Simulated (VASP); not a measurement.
# Cu2IBr (R-3m) in VASP: single point with PBE

Aim: the single point of Cu2IBr with PBE.

Everything below comes from runs of VASP 6.6.1. Logs are shortened: lines on timing, memory, paths and dates and some standing lists are left out, and cuts for length are marked.

## 1. The cell of the first run

The structure is trigonal, space group R-3m (No. 166). Conventional cell: a = 3.937 Å, b = 3.937 Å, c = 19.163 Å, α = 90.00°, β = 90.00°, γ = 120.00°. Within 3.6 Å of Cu (site symmetry 3m) lie 3 Br at 2.77 Å and 3 I at 2.79 Å. I (site symmetry -3m) has 6 Cu at 2.79 Å within 3.7 Å. Br (site symmetry -3m) has 6 Cu at 2.77 Å within 3.6 Å.

## 2. Single point, PBE

File INCAR:

```
PREC     = Accurate       # precision mode
ENCUT    = 600            # plane-wave cutoff, eV
EDIFF    = 1E-6           # SCF threshold, eV
ISMEAR   = 0              # smearing method
SIGMA    = 0.01           # smearing width, eV
LREAL    = F              # projectors in reciprocal space
LASPH    = T              # aspherical terms in the spheres
NELM     = 120            # most SCF steps
ALGO     = Normal         # electronic algorithm
ISIF     = 2              # what is computed and relaxed
LWAVE    = F              # write WAVECAR
LCHARG   = F              # write CHGCAR
GGA      = PE             # functional
NBANDS   = 26             # bands
GGA_COMPAT= F
```

File KPOINTS:

```
regular mesh
0
Gamma
  5 5 5
```

File POSCAR:

```
Cu2IBr
1.0
    1.9685310750      1.1365319461      6.3876248833
   -1.9685310750      1.1365319461      6.3876248833
    0.0000000000     -2.2730638921      6.3876248833
Cu I Br
2 1 1
Direct
    0.7509690000      0.7509690000      0.7509690000
    0.2490310000      0.2490310000      0.2490310000
    0.0000000000      0.0000000000      0.0000000000
    0.5000000000      0.5000000000      0.5000000000
```

Potentials or basis: VASP PAW PBE potentials, release 64 (Cu, I, Br).

Command:

```sh
> cat potpaw_PBE.64/Cu/POTCAR potpaw_PBE.64/I/POTCAR potpaw_PBE.64/Br/POTCAR > POTCAR
> mpirun -np 1 vasp_std > vasp.out
```

OUTCAR:

```text
PREC = Accurate
   ENCUT = 600
   EDIFF = 1E-6
   ISMEAR = 0
   LREAL = F
   LASPH = T
   NELM = 120
   ISIF = 2
   GGA = PE

 ion  position               nearest neighbor table
   1  0.751  0.751  0.751-   4 2.77   4 2.77   4 2.77   3 2.79   3 2.79   3 2.79
   2  0.249  0.249  0.249-   4 2.77   4 2.77   4 2.77   3 2.79   3 2.79   3 2.79
   3  0.000  0.000  0.000-   1 2.79   2 2.79   1 2.79   1 2.79   2 2.79   2 2.79
   4  0.500  0.500  0.500-   2 2.77   1 2.77   2 2.77   2 2.77   1 2.77   1 2.77

  LATTYP: Found a trigonal (rhomboedric) cell.
 ALAT       =     6.7800126185
 COS(alpha) =     0.8314015642

  Lattice vectors:

 A1 = (   1.9685310750,   1.1365319461,   6.3876248833)
 A2 = (  -1.9685310750,   1.1365319461,   6.3876248833)
 A3 = (   0.0000000000,  -2.2730638921,   6.3876248833)

Analysis of symmetry for initial positions (statically):
=====================================================================
 Subroutine PRICEL returns:
 Original cell was already a primitive cell.

 Routine SETGRP: Setting up the symmetry group for a
 trigonal (rhombohedral) supercell.

 Subroutine GETGRP returns: Found 12 space group operations
 (whereof 12 operations were pure point group operations)
 out of a pool of 12 trial point group operations.

The static configuration has the point symmetry D_3d.

Analysis of symmetry for dynamics (positions and initial velocities):
=====================================================================
 Subroutine PRICEL returns:
 Original cell was already a primitive cell.

 Routine SETGRP: Setting up the symmetry group for a
 trigonal (rhombohedral) supercell.

 Subroutine GETGRP returns: Found 12 space group operations
 (whereof 12 operations were pure point group operations)
 out of a pool of 12 trial point group operations.

The dynamic configuration has the point symmetry D_3d.

 Subroutine INISYM returns: Found 12 space group operations
 (whereof 12 operations are pure point group operations),
 and found     1 'primitive' translations

----------------------------------------------------------------------------------------

                                     Primitive cell

  volume of cell :      85.7461

  direct lattice vectors                    reciprocal lattice vectors
     1.968531075  1.136531946  6.387624883     0.253996498  0.146644947  0.052184237
    -1.968531075  1.136531946  6.387624883    -0.253996498  0.146644947  0.052184237
     0.000000000 -2.273063892  6.387624883     0.000000000 -0.293289893  0.052184237

  length of vectors
     6.780012619  6.780012619  6.780012619     0.297896217  0.297896217  0.297896217

  position of ions in fractional coordinates (direct lattice)
     0.750969000  0.750969000  0.750969000
     0.249031000  0.249031000  0.249031000
     0.000000000  0.000000000  0.000000000
     0.500000000  0.500000000  0.500000000

  ion indices of the primitive-cell ions
   primitive index   ion index
                 1           1
                 2           2
                 3           3
                 4           4

----------------------------------------------------------------------------------------

 KPOINTS: regular mesh

Automatic generation of k-mesh.
 Grid dimensions read from file:
 generate k-points for:    5    5    5

 Generating k-lattice:

  Cartesian coordinates                     Fractional coordinates (reciprocal lattice)
     0.050799300  0.029328989  0.010436847     0.200000000 -0.000000000  0.000000000
    -0.050799300  0.029328989  0.010436847    -0.000000000  0.200000000  0.000000000
     0.000000000 -0.058657979  0.010436847     0.000000000  0.000000000  0.200000000

  Length of vectors
     0.059579243  0.059579243  0.059579243

  Shift w.r.t. Gamma in fractional coordinates (k-lattice)
     0.000000000  0.000000000  0.000000000

 Subroutine IBZKPT returns following result:
 ===========================================

 Found     19 irreducible k-points:

 Following reciprocal coordinates:
            Coordinates               Weight
  0.000000  0.000000  0.000000      1.000000
  0.200000 -0.000000 -0.000000      6.000000
  0.400000  0.000000  0.000000      6.000000
  0.200000  0.200000 -0.000000      6.000000
  0.400000  0.200000  0.000000     12.000000
 -0.400000  0.200000 -0.000000     12.000000
[... 11 lines left out ...]
  0.400000  0.400000  0.400000      2.000000
 -0.400000  0.400000  0.400000      6.000000
   k-points           NKPTS =     19   k-points in BZ     NKDIM =     19   number of bands    NBANDS=     26
   number of dos      NEDOS =    301   number of ions     NIONS =      4
   total plane-waves  NPLWV = 157464
   dimension x,y,z NGX =    54 NGY =   54 NGZ =   54
   dimension x,y,z NGXF=   108 NGYF=  108 NGZF=  108
   ions per type =               2   1   1
   NGX,Y,Z   is equivalent  to a cutoff of  13.24, 13.24, 13.24 a.u.
   NGXF,Y,Z  is equivalent  to a cutoff of  26.48, 26.48, 26.48 a.u.
 SYSTEM =  unknown system
   PREC   = accura    normal or accurate (medium, high low for compatibility)
   ISTART =      0    job   : 0-new  1-cont  2-samecut
   ICHARG =      2    charge: 1-file 2-atom 10-const
   ISPIN  =      1    spin polarized calculation?
   LNONCOLLINEAR =      F non collinear calculations
   LSORBIT =      F    spin-orbit coupling
   LASPH  =      T    aspherical Exc in radial PAW
   ENCUT  =  600.0 eV  44.10 Ry    6.64 a.u.  13.54 13.54 13.54*2*pi/ulx,y,z
   NELM   =    120;   NELMIN=  2; NELMDL= -5     # of ELM steps
   EDIFF  = 0.1E-05   stopping-criterion for ELM
   LREAL  =      F    real-space projection
   EDIFFG = 0.1E-04   stopping-criterion for IOM
   NSW    =      0    number of steps for IOM
   IBRION =     -1    ionic relax: 0-MD 1-quasi-New 2-CG
   NFREE  =      0    steps in history (QN), initial steepest desc. (CG)
   ISIF   =      2    stress and relaxation
   ISYM   =      2    0-nonsym 1-usesym 2-fastsym
   POTIM  = 0.5000    time-step for ionic-motion
   TEBEG  =    0.0;   TEEND  =   0.0 temperature during run
   PSTRESS=    0.0 pullay stress
   NELECT =      36.0000    total number of electrons
   NUPDOWN=      -1.0000    fix difference up-down
   EMIN   =  10.00;   EMAX   =-10.00  energy-range for DOS
   EFERMI =   0.00;   METHOD = LEGACY
   ISMEAR =     0;   SIGMA  =   0.01  broadening in eV -4-tet -1-fermi 0-gaus
   EFERMI_NEDOS =   21; number of points for ismear=-14 and -15
   IALGO  =     38    algorithm
   IMIX   =      4    mixing-type and parameters
     AMIX     =   0.40;   BMIX     =  1.00
     AMIX_MAG =   1.60;   BMIX_MAG =  1.00
  volume/ion in A,a.u.               =      21.44       144.66
  Fermi-wavevector in a.u.,A,eV,Ry     =   1.225850  2.316521 20.445600  1.502709
  Thomas-Fermi vector in A             =   2.360873
   LORBIT       =      0    0 simple, 1 ext, 2 COOP (PROOUT), +10 PAW based schemes
   GGA     = PE    functional components
   LHFCALC =     F    Hartree Fock is set to
   AEXX    =    0.0000 exact exchange contribution
   IVDW    =     0    specifies the selected vdW correction
   LEPSILON=     F    determine dielectric tensor
   LRPA    =     F    only Hartree local field effects (RPA)
 non-spin polarized calculation
 Gauss-broadening in eV      SIGMA  =   0.01
  energy-cutoff  :      600.00
  volume of cell :       85.75
 maximum number of plane-waves:      2887
 NGX is ok and might be reduce to    54

 number of electron      36.0000002 magnetization

 Free energy of the ion-electron system (eV)
  ---------------------------------------------------
  ext. energy  EPLUGINS =         0.00000000
  ---------------------------------------------------
  free energy    TOTEN  =       -10.56015560 eV

  energy without entropy =      -10.56015560  energy(sigma->0) =      -10.56015560

 E-fermi :   5.6403     XC(G=0): -10.1110

 val. band max:        5.5922954861   @ k =   0.0000   0.0000   0.0000
 cond. band min:       5.8038054394   @ k =  -0.4000  -0.4000   0.2000
 fundamental gap:      0.2115099532
 Fermi energy:         5.6403464486

 k-point     1 :       0.0000    0.0000    0.0000
  band No.  band energies     occupation
      1     -10.5153      2.00000
      2      -8.4678      2.00000
      3      -1.0563      2.00000
      4       1.6960      2.00000
      5       1.6960      2.00000
      6       3.2556      2.00000
[... 18 lines left out ...]
     25      13.5358      0.00000
     26      13.6561      0.00000

 k-point     2 :       0.2000   -0.0000   -0.0000
  band No.  band energies     occupation
      1     -10.3766      2.00000
      2      -8.2800      2.00000
      3      -0.6072      2.00000
      4       1.1019      2.00000
      5       1.4629      2.00000
      6       1.6568      2.00000
[... 18 lines left out ...]
     25      13.1359      0.00000
     26      13.3313      0.00000

 k-point     3 :       0.4000    0.0000    0.0000
  band No.  band energies     occupation
      1     -10.1407      2.00000
      2      -7.9103      2.00000
      3      -0.2023      2.00000
      4      -0.0581      2.00000
      5       0.6283      2.00000
      6       1.5973      2.00000
[... 18 lines left out ...]
     25      13.1830      0.00000
     26      13.5233      0.00000

 k-point     4 :       0.2000    0.2000   -0.0000
  band No.  band energies     occupation
      1     -10.3721      2.00000
      2      -8.2905      2.00000
      3      -0.5375      2.00000
      4       1.0958      2.00000
      5       1.3710      2.00000
      6       1.6916      2.00000
[... 18 lines left out ...]
     25      12.4763      0.00000
     26      13.2447      0.00000
[... 351 lines left out ...]
      1     -10.1343      2.00000
      2      -7.9159      2.00000
      3      -0.8473      2.00000
      4      -0.0955      2.00000
      5       1.6263      2.00000
      6       1.6268      2.00000
[... 18 lines left out ...]
     25      14.7702      0.00000
     26      15.1592      0.00000

 k-point    18 :       0.4000    0.4000    0.4000
  band No.  band energies     occupation
      1     -10.4641      2.00000
      2      -8.5898      2.00000
      3       0.0185      2.00000
      4       1.1892      2.00000
      5       1.9262      2.00000
      6       1.9262      2.00000
[... 18 lines left out ...]
     25      12.4758      0.00000
     26      12.4758      0.00000

 k-point    19 :      -0.4000    0.4000    0.4000
  band No.  band energies     occupation
      1     -10.3400      2.00000
      2      -8.3657      2.00000
      3       0.1019      2.00000
      4       0.5297      2.00000
      5       1.7213      2.00000
      6       1.8222      2.00000
[... 18 lines left out ...]
     25      11.9751      0.00000
     26      13.4130      0.00000

------------------------ aborting loop because EDIFF is reached ----------------------------------------

  FORCE on cell =-STRESS in cart. coord.  units (eV):
  Direction    XX          YY          ZZ          XY          YZ          ZX
  --------------------------------------------------------------------------------------
  -------------------------------------------------------------------------------------
  Total        0.5400708      0.5400708      0.3509186      0.0000000      0.0000000     -0.0000000
  in kB       10.0912901     10.0912901      6.5569582      0.0000000      0.0000000     -0.0000000
  external PRESSURE =       8.9131795 kB  Pullay stress =       0.0000000 kB

 VOLUME and BASIS-vectors are now :
 -----------------------------------------------------------------------------
  energy-cutoff  :      600.00
  volume of cell :       85.75
      direct lattice vectors                 reciprocal lattice vectors
     1.968531075  1.136531946  6.387624883     0.253996498  0.146644947  0.052184237
    -1.968531075  1.136531946  6.387624883    -0.253996498  0.146644947  0.052184237
     0.000000000 -2.273063892  6.387624883     0.000000000 -0.293289893  0.052184237

 POSITION                                       TOTAL-FORCE (eV/Angst)
 -----------------------------------------------------------------------------------
      0.00000      0.00000     14.39072        -0.000000      0.000000      0.033078
      0.00000      0.00000      4.77215        -0.000000     -0.000000     -0.033078
      0.00000      0.00000      0.00000        -0.000000     -0.000000     -0.000000
      0.00000      0.00000      9.58144         0.000000     -0.000000      0.000000
 -----------------------------------------------------------------------------------
    total drift:                               -0.000000      0.000000     -0.000000

  FREE ENERGIE OF THE ION-ELECTRON SYSTEM (eV)
  ---------------------------------------------------
  free  energy   TOTEN  =       -10.5601556015 eV

  energy  without entropy=      -10.5601556015  energy(sigma->0) =      -10.56015560
```

Wall time 3.8 min (1 thread of Intel Xeon Platinum 8375C at 2.90GHz (Ice Lake), shared host); peak memory 0.39 GiB.

What came out:

| Property | Result |
| --- | --- |
| Free energy | -10.5602 eV |
| Pressure | 0.9 GPa |
| Largest force | 0.033 eV/Å |
| Band gap on the k mesh | 0.21 eV (least direct gap 0.33 eV) |

Forces in eV/Å, atoms in the order of the input:
```
Cu   0.000  0.000  0.033
Cu   0.000  0.000 -0.033
I    0.000  0.000  0.000
Br   0.000  0.000  0.000
```

Caveat: semilocal functionals underestimate gaps, and a narrow one can read as zero; spin-orbit coupling is left out, which moves the levels of the heavy elements.
